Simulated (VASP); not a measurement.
Write the native input for VASP 6.6.1 that does the following.

| Quantity | Value |
| --- | --- |
| Task | single point |
| Functional | PBE |
| Potentials or basis | VASP PAW PBE potentials, release 64 (Fe) |
| Cutoff | 520 eV |
| k mesh | 22 × 22 × 22 |
| Occupations | gaussian, width 0.05 eV |
| Spin | no spin polarisation |
| Dipole correction | no |
| Further INCAR settings | ALGO = Fast; EDIFF = 1e-06; NBANDS = 10 |

The structure of Fe lies in POSCAR:

```
Fe
1.0
   -1.3789566335      1.3789566335      1.3789566335
    1.3789566335     -1.3789566335      1.3789566335
    1.3789566335      1.3789566335     -1.3789566335
Fe
1
Direct
    0.0000000000      0.0000000000      0.0000000000
```

These files were run (other wordings do the same):

INCAR

```
PREC = Accurate
ENCUT = 520
EDIFF = 1E-6
ISMEAR = 0
SIGMA = 0.05
LREAL = F
LASPH = T
NELM = 80
ALGO = Fast
ISIF = 2
LWAVE = F
LCHARG = F
GGA = PE
NBANDS = 10
```

KPOINTS

```
regular mesh
0
Gamma
  22 22 22
```

Potentials or basis: VASP PAW PBE potentials, release 64 (Fe).

Run with:

```bash
$ cat potpaw_PBE.64/Fe/POTCAR > POTCAR
$ mpirun -np 1 vasp_std > vasp.out
```

It gave:

The pressure is -0.5 GPa and the band gap on the k mesh is zero (band 4 reaches 7.76 eV, above the bottom of band 5 at 5.66 eV).

Caveat: the run has no spin polarisation.

It took 25 s on 1 thread of AMD EPYC 7R13 Processor (Zen 3), on a shared host, peak memory 0.12 GiB.
